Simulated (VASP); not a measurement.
Here is a VASP 6.6.1 calculation.

INCAR

```
SYSTEM = Ti6Mo
ALGO = Normal
EDIFF = 1E-6
ENCUT = 500
GGA = PE
GGA_COMPAT = .FALSE.
ISIF = 2
ISMEAR = 0
LASPH = .TRUE.
LCHARG = .FALSE.
LREAL = .FALSE.
LWAVE = .FALSE.
NBANDS = 52
NELM = 120
PREC = Accurate
SIGMA = 0.2
```

Contents of KPOINTS:

```
k-points
0
G
  4 4 4
  0 0 0
```

File POSCAR:

```
Ti6Mo
1.0
   -3.3910078779      3.3910078779      3.3910078779
    3.3910078779     -3.3910078779      3.3910078779
    3.3910078779      3.3910078779     -3.3910078779
Ti Mo
6 1
Direct
    0.6535781654      0.6535781654      0.0000000000
    0.3464218346      0.3464218346      0.0000000000
    0.0000000000      0.3464218346      0.3464218346
    0.0000000000      0.6535781654      0.6535781654
    0.6535781654      0.0000000000      0.6535781654
    0.3464218346      0.0000000000      0.3464218346
    0.0000000000      0.0000000000      0.0000000000
```

Potentials or basis: VASP PAW PBE potentials, release 64 (Ti_sv, Mo_sv).

The run is started by

```sh
$ cat potpaw_PBE.64/Ti_sv/POTCAR potpaw_PBE.64/Mo_sv/POTCAR > POTCAR
$ mpirun -np 1 vasp_std > vasp.out
```

Problem. Predict the pressure.

Solution. 0.9 GPa.

Problem. Predict the band gap on the k mesh.

Solution. Zero (bands 43 and 44 overlap by 0.47 eV).

Problem. Estimate the largest force.

Solution. 0.165 eV/Å.

Forces in eV/Å, atoms in the order of the input:
```
Ti   0.000  0.000  0.165
Ti   0.000  0.000 -0.165
Ti  -0.165  0.000  0.000
Ti   0.165  0.000  0.000
Ti   0.000  0.165  0.000
Ti   0.000 -0.165  0.000
Mo   0.000  0.000  0.000
```

Caveat: atoms lie so close that the PAW spheres overlap strongly, which falsifies energies and pressures.

The PBE single point behind this (7 atoms in its input) took 81 s of wall time on one MPI rank of Intel Xeon (Emerald Rapids). The host was shared, so the time is rough.
